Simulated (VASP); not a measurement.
# C in VASP: further runs

C is run at these levels: LDA; tasks: single point.

Program: VASP 6.6.1. These are calculated values, not measurements. Logs are shortened: lines on timing, memory, paths and dates and some standing lists are left out, and cuts for length are marked.

## 1. The cell of the first run

The cell holds a slab with vacuum, 4 atoms: a = 2.445 Å, b = 2.445 Å, c = 24.108 Å, α = 90.00°, β = 90.00°, γ = 120.00°.

## 2. Single point, LDA (atoms displaced along a vibrational mode)

Input file INCAR:

```
PREC     = Accurate       # precision mode
ENCUT    = 520            # plane-wave cutoff, eV
EDIFF    = 1E-6           # SCF threshold, eV
ISMEAR   = 0              # smearing method
SIGMA    = 0.15           # smearing width, eV
LREAL    = F              # projectors in reciprocal space
LASPH    = T              # aspherical terms in the spheres
NELM     = 80             # most SCF steps
ALGO     = Normal         # electronic algorithm
ISIF     = 2              # what is computed and relaxed
LWAVE    = F              # write WAVECAR
LCHARG   = F              # write CHGCAR
GGA      = CA             # functional
NBANDS   = 16             # bands
```

Input file KPOINTS:

```
Automatic mesh
0
Gamma
  18 18 2
```

Input file POSCAR:

```
C
1.0
    2.4446025229      0.0000000000      0.0000000000
   -1.2223012614      2.1170878870      0.0000000000
    0.0000000000      0.0000000000     24.1078379870
C
4
Direct
   -0.0047234695     -0.0094469389      0.5687751440
    0.0047234695      0.0094469389      0.4312248560
    0.3286100723      0.6572201446      0.4312002200
    0.6713899277      0.3427798554      0.5687997800
```

Potentials or basis: VASP PAW LDA potentials, release 64 (C).

The run is started by

```console
cat potpaw_LDA.64/C/POTCAR > POTCAR
mpirun -np 1 vasp_std > vasp.out
```

OUTCAR:

```text
PREC = Accurate
   ENCUT = 520
   EDIFF = 1E-6
   ISMEAR = 0
   LREAL = F
   LASPH = T
   NELM = 80
   ISIF = 2
   GGA = CA

 ion  position               nearest neighbor table
   1  0.995  0.991  0.569-   4 1.37   4 1.43   4 1.43
   2  0.005  0.009  0.431-   3 1.37   3 1.43   3 1.43
   3  0.329  0.657  0.431-   2 1.37   2 1.43   2 1.43
   4  0.671  0.343  0.569-   1 1.37   1 1.43   1 1.43

  LATTYP: Found a hexagonal cell.
 ALAT       =     2.4446025229
 C/A-ratio  =     9.8616596200

  Lattice vectors:

 A1 = (   2.4446025229,   0.0000000000,   0.0000000000)
 A2 = (  -1.2223012614,   2.1170878870,   0.0000000000)
 A3 = (   0.0000000000,   0.0000000000,  24.1078379870)

Analysis of symmetry for initial positions (statically):
=====================================================================
 Subroutine PRICEL returns:
 Original cell was already a primitive cell.

 Routine SETGRP: Setting up the symmetry group for a
 hexagonal supercell.

 Subroutine GETGRP returns: Found  4 space group operations
 (whereof  4 operations were pure point group operations)
 out of a pool of 24 trial point group operations.

The static configuration has the point symmetry C_2h.

Analysis of symmetry for dynamics (positions and initial velocities):
=====================================================================
 Subroutine PRICEL returns:
 Original cell was already a primitive cell.

 Routine SETGRP: Setting up the symmetry group for a
 hexagonal supercell.

 Subroutine GETGRP returns: Found  4 space group operations
 (whereof  4 operations were pure point group operations)
 out of a pool of 24 trial point group operations.

The dynamic configuration has the point symmetry C_2h.

 Subroutine INISYM returns: Found  4 space group operations
 (whereof  4 operations are pure point group operations),
 and found     1 'primitive' translations

----------------------------------------------------------------------------------------

                                     Primitive cell

  volume of cell :     124.7686

  direct lattice vectors                    reciprocal lattice vectors
     2.444602523  0.000000000  0.000000000     0.409064456  0.236173474  0.000000000
    -1.222301261  2.117087887  0.000000000     0.000000000  0.472346947  0.000000000
     0.000000000  0.000000000 24.107837987     0.000000000  0.000000000  0.041480285

  length of vectors
     2.444602523  2.444602523 24.107837987     0.472346947  0.472346947  0.041480285

  position of ions in fractional coordinates (direct lattice)
     0.995276530  0.990553061  0.568775144
     0.004723470  0.009446939  0.431224856
     0.328610072  0.657220145  0.431200220
     0.671389928  0.342779855  0.568799780

  ion indices of the primitive-cell ions
   primitive index   ion index
                 1           1
                 2           2
                 3           3
                 4           4

----------------------------------------------------------------------------------------

 KPOINTS: Automatic mesh

Automatic generation of k-mesh.
 Grid dimensions read from file:
 generate k-points for:   18   18    2

 Generating k-lattice:

  Cartesian coordinates                     Fractional coordinates (reciprocal lattice)
     0.022725803  0.013120749  0.000000000     0.055555556 -0.000000000  0.000000000
     0.000000000  0.026241497  0.000000000     0.000000000  0.055555556  0.000000000
     0.000000000  0.000000000  0.020740143     0.000000000  0.000000000  0.500000000

  Length of vectors
     0.026241497  0.026241497  0.020740143

  Shift w.r.t. Gamma in fractional coordinates (k-lattice)
     0.000000000  0.000000000  0.000000000

 Subroutine IBZKPT returns following result:
 ===========================================

 Found    182 irreducible k-points:

 Following reciprocal coordinates:
            Coordinates               Weight
  0.000000  0.000000  0.000000      1.000000
  0.055556  0.000000  0.000000      4.000000
  0.000000  0.055556  0.000000      2.000000
  0.111111  0.000000  0.000000      4.000000
  0.000000  0.111111  0.000000      2.000000
  0.166667 -0.000000  0.000000      4.000000
[... 16 lines left out ...]
 -0.055556  0.166667  0.000000      4.000000
 -0.166667  0.111111  0.000000      4.000000
 [... further k-points ...]
   k-points           NKPTS =    182   k-points in BZ     NKDIM =    182   number of bands    NBANDS=     16
   number of dos      NEDOS =    301   number of ions     NIONS =      4
   total plane-waves  NPLWV =  58320
   dimension x,y,z NGX =    18 NGY =   18 NGZ =  180
   dimension x,y,z NGXF=    36 NGYF=   36 NGZF=  360
   ions per type =               4
   NGX,Y,Z   is equivalent  to a cutoff of  12.24, 12.24, 12.41 a.u.
   NGXF,Y,Z  is equivalent  to a cutoff of  24.48, 24.48, 24.83 a.u.
 SYSTEM =  unknown system
   PREC   = accura    normal or accurate (medium, high low for compatibility)
   ISTART =      0    job   : 0-new  1-cont  2-samecut
   ICHARG =      2    charge: 1-file 2-atom 10-const
   ISPIN  =      1    spin polarized calculation?
   LNONCOLLINEAR =      F non collinear calculations
   LSORBIT =      F    spin-orbit coupling
   LASPH  =      T    aspherical Exc in radial PAW
   ENCUT  =  520.0 eV  38.22 Ry    6.18 a.u.   4.55  4.55 44.82*2*pi/ulx,y,z
   NELM   =     80;   NELMIN=  2; NELMDL= -5     # of ELM steps
   EDIFF  = 0.1E-05   stopping-criterion for ELM
   LREAL  =      F    real-space projection
   EDIFFG = 0.1E-04   stopping-criterion for IOM
   NSW    =      0    number of steps for IOM
   IBRION =     -1    ionic relax: 0-MD 1-quasi-New 2-CG
   NFREE  =      0    steps in history (QN), initial steepest desc. (CG)
   ISIF   =      2    stress and relaxation
   ISYM   =      2    0-nonsym 1-usesym 2-fastsym
   POTIM  = 0.5000    time-step for ionic-motion
   TEBEG  =    0.0;   TEEND  =   0.0 temperature during run
   PSTRESS=    0.0 pullay stress
   NELECT =      16.0000    total number of electrons
   NUPDOWN=      -1.0000    fix difference up-down
   EMIN   =  10.00;   EMAX   =-10.00  energy-range for DOS
   EFERMI =   0.00;   METHOD = LEGACY
   ISMEAR =     0;   SIGMA  =   0.15  broadening in eV -4-tet -1-fermi 0-gaus
   EFERMI_NEDOS =   21; number of points for ismear=-14 and -15
   IALGO  =     38    algorithm
   IMIX   =      4    mixing-type and parameters
     AMIX     =   0.40;   BMIX     =  1.00
     AMIX_MAG =   1.60;   BMIX_MAG =  1.00
  volume/ion in A,a.u.               =      31.19       210.50
  Fermi-wavevector in a.u.,A,eV,Ry     =   0.825556  1.560074  9.272944  0.681542
  Thomas-Fermi vector in A             =   1.937435
   LORBIT       =      0    0 simple, 1 ext, 2 COOP (PROOUT), +10 PAW based schemes
   GGA     = CA    functional components
   LHFCALC =     F    Hartree Fock is set to
   AEXX    =    0.0000 exact exchange contribution
   IVDW    =     0    specifies the selected vdW correction
   LEPSILON=     F    determine dielectric tensor
   LRPA    =     F    only Hartree local field effects (RPA)
 non-spin polarized calculation
 Gauss-broadening in eV      SIGMA  =   0.15
  energy-cutoff  :      520.00
  volume of cell :      124.77
 maximum number of plane-waves:      3413
   NGX =  9   NGY =  9   NGZ = 89

 number of electron      16.0000000 magnetization

 Free energy of the ion-electron system (eV)
  ---------------------------------------------------
  ext. energy  EPLUGINS =         0.00000000
  ---------------------------------------------------
  free energy    TOTEN  =       -40.30786627 eV

  energy without entropy =      -40.30752117  energy(sigma->0) =      -40.30769372

 E-fermi :  -1.9463     XC(G=0):  -3.3584

 val. band max:       -2.1041436066   @ k =   0.3333   0.3333   0.5000
 cond. band min:      -1.7883659312   @ k =   0.3333   0.3333   0.0000
 fundamental gap:      0.3157776754
 Fermi energy:        -1.9462511471

 k-point     1 :       0.0000    0.0000    0.0000
  band No.  band energies     occupation
      1     -21.5113      2.00000
      2     -21.3378      2.00000
      3     -10.2694      2.00000
      4      -9.1993      2.00000
      5      -5.5414      2.00000
      6      -5.5326      2.00000
[... 8 lines left out ...]
     15       5.1043      0.00000
     16       5.7100      0.00000

 k-point     2 :       0.0556    0.0000    0.0000
  band No.  band energies     occupation
      1     -21.4371      2.00000
      2     -21.2644      2.00000
      3     -10.1794      2.00000
      4      -9.1124      2.00000
      5      -5.7224      2.00000
      6      -5.7125      2.00000
[... 8 lines left out ...]
     15       5.2036      0.00000
     16       5.8185      0.00000

 k-point     3 :       0.0000    0.0556    0.0000
  band No.  band energies     occupation
      1     -21.4378      2.00000
      2     -21.2651      2.00000
      3     -10.1780      2.00000
      4      -9.1106      2.00000
      5      -5.8053      2.00000
      6      -5.7927      2.00000
[... 8 lines left out ...]
     15       5.2055      0.00000
     16       6.0618      0.00000

 k-point     4 :       0.1111    0.0000    0.0000
  band No.  band energies     occupation
      1     -21.2149      2.00000
      2     -21.0446      2.00000
      3      -9.9105      2.00000
      4      -8.8531      2.00000
      5      -6.2657      2.00000
      6      -6.2530      2.00000
[... 8 lines left out ...]
     15       5.5008      0.00000
     16       6.0300      0.00000

 k-point     5 :       0.0000    0.1111    0.0000
  band No.  band energies     occupation
      1     -21.2176      2.00000
      2     -21.0474      2.00000
      3      -9.9044      2.00000
      4      -8.8454      2.00000
      5      -6.5419      2.00000
      6      -6.5203      2.00000
[... 8 lines left out ...]
     15       5.5086      0.00000
     16       7.0370      0.00000

 k-point     6 :       0.1667   -0.0000    0.0000
  band No.  band energies     occupation
      1     -20.8458      2.00000
      2     -20.6794      2.00000
      3      -9.4658      2.00000
      4      -8.4251      2.00000
      5      -7.2223      2.00000
      6      -7.1947      2.00000
[... 8 lines left out ...]
     15       5.9668      0.00000
     16       6.1876      0.00000
[... 267 lines left out ...]
 k-point    21 :      -0.1111    0.0556    0.0000
  band No.  band energies     occupation
      1     -21.2883      2.00000
      2     -21.1171      2.00000
      3     -10.0015      2.00000
      4      -8.9412      2.00000
      5      -5.9893      2.00000
      6      -5.9790      2.00000
[... 8 lines left out ...]
     15       5.3981      0.00000
     16       5.8480      0.00000

 k-point    22 :       0.1111    0.0556    0.0000
  band No.  band energies     occupation
      1     -20.9953      2.00000
      2     -20.8274      2.00000
      3      -9.6385      2.00000
      4      -8.5898      2.00000
      5      -6.9513      2.00000
      6      -6.9352      2.00000
[... 8 lines left out ...]
     15       5.8072      0.00000
     16       6.5941      0.00000

 k-point    23 :      -0.0556    0.1667    0.0000
  band No.  band energies     occupation
      1     -20.9973      2.00000
      2     -20.8295      2.00000
      3      -9.6335      2.00000
      4      -8.5836      2.00000
      5      -7.1236      2.00000
      6      -7.0990      2.00000
[... 8 lines left out ...]
     15       5.8111      0.00000
     16       7.2043      0.00000

 k-point    24 :      -0.1667    0.1111    0.0000
  band No.  band energies     occupation
      1     -20.9920      2.00000
      2     -20.8239      2.00000
      3      -9.6460      2.00000
      4      -8.5992      2.00000
      5      -6.6318      2.00000
      6      -6.6124      2.00000
[... 8 lines left out ...]
     15       5.7785      0.00000
     16       6.0648      0.00000

 [... further k-points ...]
[... 5 lines left out ...]
  --------------------------------------------------------------------------------------
  -------------------------------------------------------------------------------------
  Total       -0.5340818      1.6384003     -0.0201638      0.0000000      0.0014129      0.0000000
  in kB       -6.8582449     21.0390044     -0.2589271      0.0000000      0.0181438      0.0000000
  external PRESSURE =       4.6406108 kB  Pullay stress =       0.0000000 kB

 VOLUME and BASIS-vectors are now :
 -----------------------------------------------------------------------------
  energy-cutoff  :      520.00
  volume of cell :      124.77
      direct lattice vectors                 reciprocal lattice vectors
     2.444602523  0.000000000  0.000000000     0.409064456  0.236173474  0.000000000
    -1.222301261  2.117087887  0.000000000     0.000000000  0.472346947  0.000000000
     0.000000000  0.000000000 24.107837987     0.000000000  0.000000000  0.041480285

 POSITION                                       TOTAL-FORCE (eV/Angst)
 -----------------------------------------------------------------------------------
      1.22230      2.09709     13.71194         0.000000      2.353920      0.002486
      0.00000      0.02000     10.39590        -0.000000     -2.353920     -0.002486
      0.00000      1.39139     10.39531         0.000000      2.352645      0.000073
      1.22230      0.72570     13.71253        -0.000000     -2.352645     -0.000073
 -----------------------------------------------------------------------------------
    total drift:                                0.000000      0.000000     -0.000000

  FREE ENERGIE OF THE ION-ELECTRON SYSTEM (eV)
  ---------------------------------------------------
  free  energy   TOTEN  =       -40.3078662664 eV

  energy  without entropy=      -40.3075211713  energy(sigma->0) =      -40.30769372
```

Run time: 5.8 min. Hardware: 1 thread of Intel Xeon 6975P-C (Granite Rapids), shared host; peak memory 0.36 GiB.

What came out:

```
Free energy   : -40.3079 eV
Largest force : 2.354 eV/Å
```

Forces on the atoms (eV/Å):
```
C    0.000  2.354  0.002
C    0.000 -2.354 -0.002
C    0.000  2.353  0.000
C    0.000 -2.353  0.000
```

Caveat: the cell differs from its parent crystal (atoms displaced along a vibrational mode); there is no dipole correction, which matters where the two faces differ.

## 3. Single point, LDA (atoms displaced along a vibrational mode)

Input file INCAR:

```
SYSTEM = C
PREC = Accurate
ENCUT = 520
EDIFF = 1E-6
ISMEAR = 0
SIGMA = 0.15
LREAL = .FALSE.
LASPH = .TRUE.
NELM = 60
ALGO = Normal
ISIF = 2
LWAVE = .FALSE.
LCHARG = .TRUE.
LELF = .TRUE.
LVHAR = .TRUE.
NBANDS = 16
```

Input file KPOINTS:

```
Automatic mesh
0
G
  18 18 2
  0 0 0
```

Input file POSCAR:

```
C
1.0
    2.4446025229      0.0000000000      0.0000000000
   -1.2223012614      2.1170878870      0.0000000000
    0.0000000000      0.0000000000     24.1078379870
C
4
Direct
   -0.0141704084     -0.0283408168      0.5687751440
    0.0141704084      0.0283408168      0.4312248560
    0.3191635502      0.6383271005      0.4312002200
    0.6808364498      0.3616728995      0.5687997800
```

Potentials or basis: VASP PAW LDA potentials, release 64 (C).

The run is started by

```console
cat potpaw_LDA.64/C/POTCAR > POTCAR
mpirun -np 1 vasp_std > vasp.out
```

Run time: 6.5 min. Hardware: 1 thread of Intel Xeon 6975P-C (Granite Rapids), shared host; peak memory 0.36 GiB.

The run converged. Its results:

* Free energy: -39.5065 eV
* Largest force: 7.832 eV/Å

Forces on the atoms (eV/Å):
```
C    0.000  7.831 -0.001
C    0.000 -7.831  0.001
C    0.000  7.832  0.002
C    0.000 -7.832 -0.002
```

Caveat: the cell differs from its parent crystal (atoms displaced along a vibrational mode); there is no dipole correction, which matters where the two faces differ.

## 4. Single point, LDA (atoms displaced along a vibrational mode)

Input file INCAR:

```
SYSTEM = C
  ALGO = Normal
  EDIFF = 1E-7
  ENCUT = 520
  ISIF = 2
  ISMEAR = 0
  LASPH = .True.
  LCHARG = .False.
  LREAL = .False.
  LWAVE = .False.
  NBANDS = 16
  NELM = 60
  PREC = Accurate
  SIGMA = 0.15
```

Input file KPOINTS:

```
k-points
0
Gamma
  18 18 2
  0 0 0
```

Input file POSCAR:

```
C
1.0
    2.4446025229      0.0000000000      0.0000000000
   -1.2223012614      2.1170878870      0.0000000000
    0.0000000000      0.0000000000     24.1078379870
C
4
Direct
    0.0047234695      0.0094469389      0.5687751440
   -0.0047234695     -0.0094469389      0.4312248560
    0.3380565944      0.6761131887      0.4312002200
    0.6619434056      0.3238868113      0.5687997800
```

The run is started by

```console
cat potpaw_LDA.64/C/POTCAR > POTCAR
mpirun -np 1 vasp_std > vasp.out
```

Run time: 6.6 min. Hardware: 1 thread of Intel Xeon 6975P-C (Granite Rapids), shared host; peak memory 0.36 GiB.

Results (log left out):

```yaml
Free_energy: -40.3137 eV
Largest_force: 2.133 eV/Å
```

Forces on the atoms (eV/Å):
```
C    0.000 -2.132  0.002
C    0.000  2.132 -0.002
C    0.000 -2.133  0.000
C    0.000  2.133  0.000
```

Caveat: the cell differs from its parent crystal (atoms displaced along a vibrational mode); there is no dipole correction, which matters where the two faces differ.

## 5. The runs side by side

```tsv
cell	largest force (eV/Å)
as given, atomic positions A	2.35
as given, atomic positions B	7.83
as given, atomic positions C	2.13
```

Alike in all rows: task single point; level LDA; potentials or basis VASP PAW LDA potentials, release 64 (C); no spin polarisation; k mesh 18 × 18 × 2; cutoff (eV) 520; smearing gaussian 0.15 eV.

Caveats: there is no dipole correction, which matters where the two faces differ.

Absolute energies hang on the potentials; compare differences alone.
